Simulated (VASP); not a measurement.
## SrPrI: single point with PBE

Crystal: SrPrI.

```xyz
6
Lattice="5.2899 0.0000 0.0000 0.0000 5.2899 0.0000 0.0000 0.0000 10.4945" Properties=species:S:1:pos:R:3 pbc="T T T"
Sr    0.0000    2.6449    8.5011
Sr    2.6449    0.0000    1.9934
Pr    0.0000    0.0000    5.2472
Pr    2.6449    2.6449    5.2472
I     0.0000    0.0000    0.0000
I     2.6449    2.6449    0.0000
```

The cell was generated, and may not be a known phase.

```yaml
Program: VASP 6.6.1
Task: single point
Functional: PBE
Potentials_or_basis: VASP PAW PBE potentials, release 64 (Sr_sv, Pr_3, I), 4f in core
Cutoff: 500 eV
k_mesh: 8 × 8 × 4
Occupations: gaussian, width 0.1 eV
Spin: no spin polarisation
Dipole_correction: no
Further_INCAR_settings: ALGO = Normal; EDIFF = 1e-06; NBANDS = 37
```

```
Pressure               : 0.0 GPa
Largest force          : 0.008 eV/Å
Band gap on the k mesh : zero (filled and empty bands overlap)
```

Forces in eV/Å, atoms in the order of the input:
```
Sr   0.000  0.000 -0.008
Sr   0.000  0.000  0.008
Pr   0.000  0.000  0.000
Pr   0.000  0.000  0.000
I    0.000  0.000  0.000
I    0.000  0.000  0.000
```

Levels at points of the mesh, in eV from the Fermi level:
```csv
k point,band 25,band 26,band 27,band 28,band 29,band 30,band 31,band 32
"(0.00, 0.00, 0.00)",-2.34,-1.10,-0.45,-0.39,0.26,0.26,0.31,0.95
"(0.50, 0.00, 0.00)",-1.04,-1.04,-0.08,-0.08,0.57,0.57,1.00,1.00
"(0.50, 0.50, 0.00)",-0.77,-0.77,-0.70,-0.70,0.57,0.57,0.83,0.83
"(0.00, 0.00, 0.50)",-2.34,-1.10,-0.58,-0.39,0.12,0.24,0.24,1.53
"(0.50, 0.00, 0.50)",-0.94,-0.94,-0.17,-0.17,0.72,0.72,1.00,1.00
"(0.50, 0.50, 0.50)",-0.75,-0.75,-0.57,-0.57,0.50,0.50,0.67,0.67
```

Wall time 5 min on 1 thread of AMD EPYC 9R45 96-Core Processor (Zen 5), on a shared host, peak memory 0.6 GiB.

Caveat: spin-orbit coupling is left out, which moves the levels of the heavy elements; the 4f electrons are frozen in the core, so they carry no moment and show no levels; the run has no spin polarisation. Spin polarisation is off, so any magnetic state and its effect on volume and gap are missing.
